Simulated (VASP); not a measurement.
Li, 1 atom in the cell. It takes space group Im-3m (No. 229, cubic). Conventional cell: a = 3.509 Å, b = 3.509 Å, c = 3.509 Å, α = 90.00°, β = 90.00°, γ = 90.00°. Within 4.0 Å of Li (site symmetry m-3m) lie 14 Li at 3.04 to 3.51 Å. 

- Program: VASP 6.6.1
- Task: single point
- Functional: PBEsol-based global hybrid with 25 % exact exchange
- Potentials or basis: VASP PAW PBE potentials, release 64 (Li_sv)
- Cutoff: 520 eV
- k mesh: 6 × 6 × 6
- Occupations: fermi-dirac, width 0.05 eV
- Spin: no spin polarisation
- Dipole correction: no
- Grid for exact exchange (PRECFOCK): Normal
- Share of exact exchange: 0.25
- Further INCAR settings: ALGO = Normal; EDIFF = 1e-07; NBANDS = 8

Potentials or basis: VASP PAW PBE potentials, release 64 (Li_sv).

The run is started by

```bash
$ cat potpaw_PBE.64/Li_sv/POTCAR > POTCAR
$ cp INCAR.step1 INCAR
$ mpirun -np 1 vasp_std > vasp.out
$ cp INCAR.step2 INCAR
$ mpirun -np 1 vasp_std > vasp.out
```

Hardware: 1 thread of Intel(R) Xeon(R) Platinum 8375C CPU @ 2.90GHz (Ice Lake), on a shared host.

Task: How long does it take, and how much memory?

Result: It took 61 s on 1 thread of Intel(R) Xeon(R) Platinum 8375C CPU @ 2.90GHz (Ice Lake), on a shared host, peak memory 0.13 GiB. Counts: k points 16.
